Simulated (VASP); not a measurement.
Input of a VASP 6.6.1 run:

The input INCAR:

```
SYSTEM = MoS2
PREC = Accurate ; ENCUT = 400
EDIFF = 1E-6 ; ISMEAR = 0
SIGMA = 0.04 ; LREAL = .False.
LASPH = .True. ; NELM = 120
ALGO = Normal ; ISIF = 2
LWAVE = .False. ; LCHARG = .True.
LDIPOL = .True. ; IDIPOL = 3
DIPOL = 0.5 0.5 0.366 ; GGA = PS
IVDW = 12 ; LELF = .True.
LVHAR = .True. ; LVACPOTAV = .True.
NBANDS = 20 ; GGA_COMPAT = .False.
NELMDL = -8
```

File KPOINTS:

```
regular mesh
0
Gamma
  12 12 1
  0 0 0
```

File POSCAR:

```
MoS2
1.0
    3.1462484848      0.0000000000      0.0000000000
   -1.5731242424      2.7247311145      0.0000000000
    0.0000000000      0.0000000000     24.5200000000
S Mo
2 1
Direct
    0.6666666667      0.3333333333      0.3024781419
    0.6666666667      0.3333333333      0.4290834942
    0.3333333333      0.6666666667      0.3658365951
```

Potentials or basis: VASP PAW PBE potentials, release 64 (S, Mo_sv).

Command:

```sh
$ cat potpaw_PBE.64/S/POTCAR potpaw_PBE.64/Mo_sv/POTCAR > POTCAR
$ mpirun -np 1 vasp_std > vasp.out
```

Q: Estimate the band gap on the k mesh.

A: 1.78 eV.

Q: Estimate the dispersion energy per atom.

A: -0.246 eV.

Q: Predict the largest force.

A: 0.056 eV/Å.

Forces on the atoms (eV/Å):
```
S    0.000  0.000 -0.013
S    0.000  0.000  0.056
Mo   0.000  0.000 -0.043
```

Caveat: the PAW data sets were made with another functional, which shifts forces and pressure a little.

The PBEsol+D3(BJ) single point behind this (3 atoms in its input) took 87 s of wall time on one MPI rank of Intel Xeon Platinum 8259CL (Skylake/Cascade Lake). The host was shared with other jobs.
